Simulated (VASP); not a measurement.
A run of VASP 6.6.1:

The input INCAR:

```
SYSTEM = NiGe2
PREC = Accurate
ENCUT = 600
EDIFF = 1E-6
ISMEAR = 0
SIGMA = 0.1
LREAL = .False.
LASPH = .True.
NELM = 200
ALGO = Normal
ISIF = 2
LWAVE = .False.
LCHARG = .False.
ISPIN = 2
MAGMOM = 2 2 0 0 0 0
LORBIT = 11
LMAXMIX = 4
GGA = PE
NBANDS = 51
GGA_COMPAT = .False.
```

Contents of KPOINTS:

```
regular mesh
0
Gamma
  4 4 4
  0 0 0
```

Contents of POSCAR:

```
NiGe2
1.0
    5.0797773911      0.0000000000      0.0000000000
    0.0000000000      5.0797773911      0.0000000000
    0.0000000000      0.0000000000      5.0797773911
Ni Ge
2 4
Direct
    0.0000000000      0.0000000000      0.0000000000
    0.5000000000      0.5000000000      0.5000000000
    0.2500000000      0.2500000000      0.2500000000
    0.7500000000      0.7500000000      0.2500000000
    0.7500000000      0.2500000000      0.7500000000
    0.2500000000      0.7500000000      0.7500000000
```

Potentials or basis: VASP PAW PBE potentials, release 64 (Ni, Ge_d).

Run with:

```bash
$ cat potpaw_PBE.64/Ni/POTCAR potpaw_PBE.64/Ge_d/POTCAR > POTCAR
$ mpirun -np 1 vasp_std > vasp.out
```

Hardware: 1 thread of Oxide Virtual Turin-like Processor (shared host).

Question: Estimate the wall time of this run.

Answer: Run time: 3.7 min on 1 thread of Oxide Virtual Turin-like Processor (shared host), peak memory 0.33 GiB. Counts: scf iterations 15, k points 10.
